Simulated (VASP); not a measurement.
Runs of VASP 6.6.1 on RbCl. The structure is that of space group Fm-3m (No. 225), or close to it. The cells are those of the table. 

```csv
task,cell,cutoff (eV),k mesh for the DOS,occupations for the DOS,gap on the mesh (eV),pressure (GPa)
electric field gradients,"a = 4.741 Å, angles 60.0°, 2 atoms",400,-,-,4.69,-1.0
single point,"a = 4.616 Å, angles 60.0°, 2 atoms",500,-,-,4.91,0.1
single point,"a = 4.741 Å, angles 60.0°, 2 atoms",500,-,-,4.69,-1.0
electric field gradients,"a = 4.616 Å, angles 60.0°, 2 atoms",400,-,-,4.91,0.1
single point,"a = 4.710 Å, angles 60.0°, 2 atoms",500,-,-,4.74,-0.8
electric field gradients,"a = 4.710 Å, angles 60.0°, 2 atoms",400,-,-,4.74,-0.8
single point,"a = 4.648 Å, angles 60.0°, 2 atoms",500,-,-,(a),-0.2
```

Alike in all rows: level PBEsol; potentials or basis VASP PAW PBE potentials, release 64 (Rb_sv, Cl); no spin polarisation; k mesh 8 × 8 × 8; smearing fermi-dirac 0.02 eV.

**Question.** Fill in the values left out.

**Answer.** (a) 4.85.

Caveats: the PAW data sets were made with another functional, which shifts forces and pressure a little.

A k mesh can miss the band edges, and the runs leave out spin-orbit coupling on Rb.

Cost: 7 timed runs behind this (inputs of 2 atoms) took 33 to 60 s of wall time each (median 45 s), on one MPI rank of Intel Xeon 8259CL. Launch command: `mpirun -np 1 vasp_std > vasp.out`. The hosts were shared, so the times are rough.
